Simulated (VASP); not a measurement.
The system is Fe2Si.

```xyz
6
Lattice="-2.8256 2.8256 2.3500 2.8256 -2.8256 2.3500 2.8256 2.8256 -2.3500" Properties=species:S:1:pos:R:3 pbc="T T T"
Si    0.0000    0.0000    1.1750
Si    0.0000    0.0000    3.5249
Fe    0.9387    3.7642    0.0000
Fe    1.8869    0.9387    0.0000
Fe    1.8869   -0.9387    2.3500
Fe    0.9387    1.8869    2.3500
```

Base run:

* Program: VASP 6.6.1
* Functional: LDA
* Potentials or basis: VASP PAW LDA potentials, release 64 (Si, Fe)
* Cutoff: 600 eV
* k mesh: 5 × 5 × 5
* Occupations: fermi-dirac, width 0.0204 eV
* Spin: no spin polarisation

Its results: band gap on the k mesh zero (band 20 reaches 6.86 eV, above the bottom of band 21 at 6.58 eV); pressure -31.1 GPa; largest force 0.363 eV/Å.

Task: The run is repeated on the same cell with these changes: functional from LDA to PBE; potentials or basis from VASP PAW LDA potentials, release 64 (Si, Fe) to VASP PAW PBE potentials, release 64 (Si, Fe). What comes out?

Result: Band gap on the k mesh zero (band 20 reaches 7.01 eV, above the bottom of band 21 at 6.72 eV); pressure -20.2 GPa; largest force 0.451 eV/Å.

Wall times with 6 atoms in the input: LDA single point, 51 s; PBE single point, 54 s. They ran on one MPI rank of Intel Xeon 6975P-C. Launch command: `mpirun -np 1 vasp_std > vasp.out`. This isn't a like-for-like benchmark. The hosts were shared with other jobs, which can slow a run.
